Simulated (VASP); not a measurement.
Set up this calculation in VASP 6.6.1, as the native input.

```yaml
Task: single point
Functional: PBE
Dispersion: D3(BJ)
Potentials_or_basis: VASP PAW PBE potentials, release 64 (Hf_pv, Te)
Cutoff: 400 eV
k_mesh: 9 × 9 × 1
Occupations: gaussian, width 0.1 eV
Spin: no spin polarisation
Dipole_correction: yes
Further_INCAR_settings: ALGO = Normal; EDIFF = 1e-06; NBANDS = 31; NELMDL = -8
```

The structure of HfTe2 lies in POSCAR:

```
HfTe2
1.0
    3.9048264676      0.0000000000      0.0000000000
   -1.9524132338      3.3816789183      0.0000000000
    0.0000000000      0.0000000000     24.6799808171
Hf Te
2 4
Direct
    0.0000000000      0.0000000000      0.2550648338
    0.0000000000      0.0000000000      0.5597648440
    0.3333333333      0.6666666667      0.3277956522
    0.6666666667      0.3333333333      0.1823340153
    0.3333333333      0.6666666667      0.6324956625
    0.6666666667      0.3333333333      0.4870340256
```

This cell differs from its parent crystal: layers slid over each other.

The input as run:

INCAR

```
SYSTEM = HfTe2
PREC = Accurate
ENCUT = 400
EDIFF = 1E-6
ISMEAR = 0
SIGMA = 0.1
LREAL = .False.
LASPH = .True.
NELM = 120
ALGO = Normal
ISIF = 2
LWAVE = .False.
LCHARG = .False.
LDIPOL = .True.
IDIPOL = 3
DIPOL = 0.5 0.5 0.407
GGA = PE
IVDW = 12
NBANDS = 31
GGA_COMPAT = .False.
NELMDL = -8
```

KPOINTS

```
Automatic mesh
0
Gamma
  9 9 1
  0 0 0
```

Potentials or basis: VASP PAW PBE potentials, release 64 (Hf_pv, Te).

Launch:

```console
$ cat potpaw_PBE.64/Hf_pv/POTCAR potpaw_PBE.64/Te/POTCAR > POTCAR
$ mpirun -np 1 vasp_std > vasp.out
```

Results of the run:

```
Largest force              : 0.068 eV/Å
Band gap on the k mesh     : zero (bands 22 and 23 overlap by 0.59 eV)
Dispersion energy per atom : -0.348 eV
```

Caveat: the cell differs from its parent crystal (layers slid over each other); spin-orbit coupling is left out, which moves the levels of the heavy elements.

Wall time 3.1 min on 1 thread of Intel Xeon 8481C, with other jobs on the host, peak memory 0.38 GiB.
